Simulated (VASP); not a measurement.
# Ag (Pm-3m) in VASP: notebook

The runs below take Ag through single point, relaxation of cell and atoms, with revPBE.

All numbers are computed with VASP 6.6.1; they aren't measurements. Logs are shortened: lines on timing, memory, paths and dates and some standing lists are left out, and cuts for length are marked.

## Step 1: The cell of the first run

Symmetry: Pm-3m, No. 221, cubic system. The conventional cell has a = 2.786 Å, b = 2.786 Å, c = 2.786 Å, α = 90.00°, β = 90.00°, γ = 90.00°. Within 3.7 Å of Ag (site symmetry m-3m) lie 6 Ag at 2.79 Å.

This isn't the form of Ag at room conditions, which is fcc.

## Step 2: Single point, revPBE

File INCAR:

```
SYSTEM = Ag
PREC = Accurate
ENCUT = 500
EDIFF = 1E-6
ISMEAR = -1
SIGMA = 0.1
LREAL = .False.
LASPH = .True.
NELM = 120
ALGO = Normal
ISIF = 2
LWAVE = .False.
LCHARG = .True.
GGA = RE
LELF = .True.
LVHAR = .True.
NBANDS = 12
GGA_COMPAT = .False.
```

File KPOINTS:

```
regular mesh
0
Gamma
  12 12 12
  0 0 0
```

File POSCAR:

```
Ag
1.0
    2.7859614019      0.0000000000      0.0000000000
    0.0000000000      2.7859614019      0.0000000000
    0.0000000000      0.0000000000      2.7859614019
Ag
1
Direct
    0.0000000000      0.0000000000      0.0000000000
```

Potentials or basis: VASP PAW PBE potentials, release 64 (Ag).

Launch:

```bash
> cat potpaw_PBE.64/Ag/POTCAR > POTCAR
> mpirun -np 1 vasp_std > vasp.out
```

OUTCAR:

```text
SYSTEM = Ag
   PREC = Accurate
   ENCUT = 500
   EDIFF = 1E-6
   ISMEAR = -1
   LREAL = .False.
   LASPH = .True.
   NELM = 120
   ISIF = 2
   GGA = RE

 ion  position               nearest neighbor table
   1  0.000  0.000  0.000-

  LATTYP: Found a simple cubic cell.
 ALAT       =     2.7859614019

  Lattice vectors:

 A1 = (   2.7859614019,   0.0000000000,   0.0000000000)
 A2 = (   0.0000000000,   2.7859614019,   0.0000000000)
 A3 = (   0.0000000000,   0.0000000000,   2.7859614019)

Analysis of symmetry for initial positions (statically):
=====================================================================
 Subroutine PRICEL returns:
 Original cell was already a primitive cell.

 Routine SETGRP: Setting up the symmetry group for a
 simple cubic supercell.

 Subroutine GETGRP returns: Found 48 space group operations
 (whereof 48 operations were pure point group operations)
 out of a pool of 48 trial point group operations.

The static configuration has the point symmetry O_h .

Analysis of symmetry for dynamics (positions and initial velocities):
=====================================================================
 Subroutine PRICEL returns:
 Original cell was already a primitive cell.

 Routine SETGRP: Setting up the symmetry group for a
 simple cubic supercell.

 Subroutine GETGRP returns: Found 48 space group operations
 (whereof 48 operations were pure point group operations)
 out of a pool of 48 trial point group operations.

The dynamic configuration has the point symmetry O_h .

 Subroutine INISYM returns: Found 48 space group operations
 (whereof 48 operations are pure point group operations),
 and found     1 'primitive' translations

----------------------------------------------------------------------------------------

                                     Primitive cell

  volume of cell :      21.6235

  direct lattice vectors                    reciprocal lattice vectors
     2.785961402  0.000000000  0.000000000     0.358942518  0.000000000  0.000000000
     0.000000000  2.785961402  0.000000000     0.000000000  0.358942518  0.000000000
     0.000000000  0.000000000  2.785961402     0.000000000  0.000000000  0.358942518

  length of vectors
     2.785961402  2.785961402  2.785961402     0.358942518  0.358942518  0.358942518

  position of ions in fractional coordinates (direct lattice)
     0.000000000  0.000000000  0.000000000

  ion indices of the primitive-cell ions
   primitive index   ion index
                 1           1

----------------------------------------------------------------------------------------

 KPOINTS: regular mesh

Automatic generation of k-mesh.
 Grid dimensions read from file:
 generate k-points for:   12   12   12

 Generating k-lattice:

  Cartesian coordinates                     Fractional coordinates (reciprocal lattice)
     0.029911876  0.000000000  0.000000000     0.083333333  0.000000000  0.000000000
     0.000000000  0.029911876  0.000000000     0.000000000  0.083333333  0.000000000
     0.000000000  0.000000000  0.029911876     0.000000000  0.000000000  0.083333333

  Length of vectors
     0.029911876  0.029911876  0.029911876

  Shift w.r.t. Gamma in fractional coordinates (k-lattice)
     0.000000000  0.000000000  0.000000000

 Subroutine IBZKPT returns following result:
 ===========================================

 Found     84 irreducible k-points:

 Following reciprocal coordinates:
            Coordinates               Weight
  0.000000  0.000000  0.000000      1.000000
  0.083333  0.000000  0.000000      6.000000
  0.166667  0.000000  0.000000      6.000000
  0.250000  0.000000  0.000000      6.000000
  0.333333  0.000000  0.000000      6.000000
  0.416667  0.000000  0.000000      6.000000
[... 16 lines left out ...]
  0.333333  0.333333  0.000000     12.000000
  0.416667  0.333333  0.000000     24.000000
 [... further k-points ...]
   k-points           NKPTS =     84   k-points in BZ     NKDIM =     84   number of bands    NBANDS=     12
   number of dos      NEDOS =    301   number of ions     NIONS =      1
   total plane-waves  NPLWV =   8000
   dimension x,y,z NGX =    20 NGY =   20 NGZ =   20
   dimension x,y,z NGXF=    40 NGYF=   40 NGZF=   40
   ions per type =               1
   NGX,Y,Z   is equivalent  to a cutoff of  11.93, 11.93, 11.93 a.u.
   NGXF,Y,Z  is equivalent  to a cutoff of  23.87, 23.87, 23.87 a.u.
 SYSTEM =  Ag
   PREC   = accura    normal or accurate (medium, high low for compatibility)
   ISTART =      0    job   : 0-new  1-cont  2-samecut
   ICHARG =      2    charge: 1-file 2-atom 10-const
   ISPIN  =      1    spin polarized calculation?
   LNONCOLLINEAR =      F non collinear calculations
   LSORBIT =      F    spin-orbit coupling
   LASPH  =      T    aspherical Exc in radial PAW
   ENCUT  =  500.0 eV  36.75 Ry    6.06 a.u.   5.08  5.08  5.08*2*pi/ulx,y,z
   NELM   =    120;   NELMIN=  2; NELMDL= -5     # of ELM steps
   EDIFF  = 0.1E-05   stopping-criterion for ELM
   LREAL  =      F    real-space projection
   EDIFFG = 0.1E-04   stopping-criterion for IOM
   NSW    =      0    number of steps for IOM
   IBRION =     -1    ionic relax: 0-MD 1-quasi-New 2-CG
   NFREE  =      0    steps in history (QN), initial steepest desc. (CG)
   ISIF   =      2    stress and relaxation
   ISYM   =      2    0-nonsym 1-usesym 2-fastsym
   POTIM  = 0.5000    time-step for ionic-motion
   TEBEG  =    0.0;   TEEND  =   0.0 temperature during run
   PSTRESS=    0.0 pullay stress
   NELECT =      11.0000    total number of electrons
   NUPDOWN=      -1.0000    fix difference up-down
   EMIN   =  10.00;   EMAX   =-10.00  energy-range for DOS
   EFERMI =   0.00;   METHOD = LEGACY
   ISMEAR =    -1;   SIGMA  =   0.10  broadening in eV -4-tet -1-fermi 0-gaus
   EFERMI_NEDOS =   21; number of points for ismear=-14 and -15
   IALGO  =     38    algorithm
   IMIX   =      4    mixing-type and parameters
     AMIX     =   0.40;   BMIX     =  1.00
     AMIX_MAG =   1.60;   BMIX_MAG =  1.00
  volume/ion in A,a.u.               =      21.62       145.92
  Fermi-wavevector in a.u.,A,eV,Ry     =   1.306865  2.469616 23.237327  1.707895
  Thomas-Fermi vector in A             =   2.437638
   LORBIT       =      0    0 simple, 1 ext, 2 COOP (PROOUT), +10 PAW based schemes
   GGA     = RE    functional components
   LHFCALC =     F    Hartree Fock is set to
   AEXX    =    0.0000 exact exchange contribution
   IVDW    =     0    specifies the selected vdW correction
   LEPSILON=     F    determine dielectric tensor
   LRPA    =     F    only Hartree local field effects (RPA)
 non-spin polarized calculation
  energy-cutoff  :      500.00
  volume of cell :       21.62
 maximum number of plane-waves:       560
   NGX = 11   NGY = 11   NGZ = 11

 number of electron      11.0000006 magnetization

 Free energy of the ion-electron system (eV)
  ---------------------------------------------------
  ext. energy  EPLUGINS =         0.00000000
  ---------------------------------------------------
  free energy    TOTEN  =        -1.99376478 eV

  energy without entropy =       -1.98248444  energy(sigma->0) =       -1.98812461

 E-fermi :   5.6165     XC(G=0): -10.6488

 val. band max:        5.5418532363   @ k =   0.4167   0.2500   0.0000
 cond. band min:       5.6799211914   @ k =   0.3333   0.3333   0.1667
 fundamental gap:      0.1380679551
 Fermi energy:         5.6165095920

 k-point     1 :       0.0000    0.0000    0.0000
  band No.  band energies     occupation
      1      -0.4982      2.00000
      2       0.0813      2.00000
      3       0.0813      2.00000
      4       2.7777      2.00000
      5       2.7777      2.00000
      6       2.7777      2.00000
      7      19.2611      0.00000
      8      19.2611      0.00000
      9      19.2611      0.00000
     10      24.1026      0.00000
     11      24.1026      0.00000
     12      24.4699      0.00000

 k-point     2 :       0.0833    0.0000    0.0000
  band No.  band energies     occupation
      1      -0.3552      2.00000
      2       0.0988      2.00000
      3       0.1815      2.00000
      4       2.7141      2.00000
      5       2.7141      2.00000
      6       2.7829      2.00000
      7      17.8350      0.00000
      8      19.4831      0.00000
      9      19.4831      0.00000
     10      23.9950      0.00000
     11      24.3058      0.00000
     12      25.9023      0.00000

 k-point     3 :       0.1667    0.0000    0.0000
  band No.  band energies     occupation
      1      -0.0532      2.00000
      2       0.1472      2.00000
      3       0.5909      2.00000
      4       2.5449      2.00000
      5       2.5449      2.00000
      6       2.7973      2.00000
      7      15.3788      0.00000
      8      20.1213      0.00000
      9      20.1213      0.00000
     10      23.6947      0.00000
     11      24.3366      0.00000
     12      28.9248      0.00000
[... 286 lines left out ...]
 k-point    23 :       0.3333    0.3333    0.0000
  band No.  band energies     occupation
      1       0.6037      2.00000
      2       0.7256      2.00000
      3       2.1945      2.00000
      4       2.2195      2.00000
      5       2.2366      2.00000
      6       5.0053      1.99558
      7      11.6104      0.00000
      8      14.2056      0.00000
      9      19.7812      0.00000
     10      24.9125      0.00000
     11      25.4466      0.00000
     12      28.0830      0.00000

 k-point    24 :       0.4167    0.3333    0.0000
  band No.  band energies     occupation
      1       0.5200      2.00000
      2       0.6775      2.00000
      3       2.0742      2.00000
      4       2.2419      2.00000
      5       2.5582      2.00000
      6       6.4054      0.00075
      7      10.0440      0.00000
      8      14.7343      0.00000
      9      17.9326      0.00000
     10      25.2026      0.00000
     11      26.7955      0.00000
     12      27.6015      0.00000

 [... further k-points ...]
[... 5 lines left out ...]
  --------------------------------------------------------------------------------------
  -------------------------------------------------------------------------------------
  Total       -0.0049120     -0.0049120     -0.0049120      0.0000000     -0.0000000      0.0000000
  in kB       -0.3639542     -0.3639542     -0.3639542      0.0000000     -0.0000000      0.0000000
  external PRESSURE =      -0.3639542 kB  Pullay stress =       0.0000000 kB

 VOLUME and BASIS-vectors are now :
 -----------------------------------------------------------------------------
  energy-cutoff  :      500.00
  volume of cell :       21.62
      direct lattice vectors                 reciprocal lattice vectors
     2.785961402  0.000000000  0.000000000     0.358942518  0.000000000  0.000000000
     0.000000000  2.785961402  0.000000000     0.000000000  0.358942518  0.000000000
     0.000000000  0.000000000  2.785961402     0.000000000  0.000000000  0.358942518

 POSITION                                       TOTAL-FORCE (eV/Angst)
 -----------------------------------------------------------------------------------
      0.00000      0.00000      0.00000         0.000000      0.000000      0.000000
 -----------------------------------------------------------------------------------
    total drift:                                0.000000      0.000000      0.000000

  FREE ENERGIE OF THE ION-ELECTRON SYSTEM (eV)
  ---------------------------------------------------
  free  energy   TOTEN  =        -1.9937647830 eV

  energy  without entropy=       -1.9824844427  energy(sigma->0) =       -1.98812461
```

Run time: 6.9 s. Hardware: 1 thread of Intel Xeon (Emerald Rapids), shared host; peak memory 0.14 GiB.

Results:

```
Free energy            : -1.9938 eV
Pressure               : 0.0 GPa
Band gap on the k mesh : zero (an odd number of electrons rules out a gap without spin polarisation)
```

Caveat: the PAW data sets were made with another functional, which shifts forces and pressure a little.

## Step 3: Relaxation of cell and atoms, revPBE

This run uses another cell than the first one, of 18.42 Å³/atom.

File INCAR:

```
SYSTEM = Ag
PREC = Accurate
ENCUT = 500
EDIFF = 1E-7
ISMEAR = -1
SIGMA = 0.1
LREAL = .FALSE.
LASPH = .TRUE.
NELM = 120
ALGO = Normal
ISIF = 3
LWAVE = .FALSE.
LCHARG = .FALSE.
GGA = RE
IBRION = 2
NSW = 80
EDIFFG = -0.01
GGA_COMPAT = .FALSE.
NELMIN = 4
```

File KPOINTS:

```
regular mesh
0
G
  12 12 12
  0 0 0
```

File POSCAR:

```
Ag
1.0
    2.6410353091      0.0000000000      0.0000000000
    0.0000000000      2.6410353091      0.0000000000
    0.0000000000      0.0000000000      2.6410353091
Ag
1
Direct
    0.0000000000      0.0000000000      0.0000000000
```

Potentials or basis: VASP PAW PBE potentials, release 64 (Ag).

Launch:

```bash
> cat potpaw_PBE.64/Ag/POTCAR > POTCAR
> mpirun -np 1 vasp_std > vasp.out
```

It took 19 s on 1 thread of Intel Xeon 8481C, shared host; peak memory 0.14 GiB.

Results (log left out):

```
Free energy                           : -1.9935 eV
Relaxed volume                        : 21.64 Å³/atom
Relaxed cell                          : a = 2.787 Å, b = 2.787 Å, c = 2.787 Å, α = 90.00°, β = 90.00°, γ = 90.00°
Space group after relaxing (to 0.1 Å) : Pm-3m (No. 221)
Energy gained by relaxing             : 117.9 meV/atom
Ionic steps                           : 4
Pressure after relaxing               : -0.1 GPa
Band gap on the k mesh                : zero (an odd number of electrons rules out a gap without spin polarisation)
```

The path:
| step | energy change (eV) | largest force (eV/Å) | pressure (GPa) | volume (Å³) |
| --- | --- | --- | --- | --- |
| 1 | 0.0000 | 0.0000 | 14.13 | 18.42 |
| 2 | -0.1024 | 0.0000 | -3.10 | 23.10 |
| 3 | -0.1179 | 0.0000 | 0.12 | 21.57 |
| 4 | -0.1179 | 0.0000 | -0.06 | 21.64 |

Final structure:
```xyz
1
Lattice="2.7865 0.0000 0.0000 0.0000 2.7865 0.0000 0.0000 0.0000 2.7865" Properties=species:S:1:pos:R:3 pbc="T T T"
Ag    0.0000    0.0000    0.0000
```

Levels at points of the mesh, in eV from the Fermi level:
```
           k point  band 3  band 4  band 5  band 6  band 7  band 8
(0.00, 0.00, 0.00)   -5.53   -2.84   -2.84   -2.84   13.64   13.64
(0.50, 0.00, 0.00)   -3.71   -3.71   -2.76   -0.37    1.48   16.80
(0.50, 0.50, 0.00)   -3.55   -3.55   -2.14    3.82    3.82    6.98
(0.50, 0.50, 0.50)   -5.02   -2.08   -2.08    8.23    8.23    8.23
```

Caveat: the volume moved by over 15 % at a fixed basis, so the end points are rough; the PAW data sets were made with another functional, which shifts forces and pressure a little.

The gap in the log of VASP goes by the Fermi energy; the results here count the filled bands.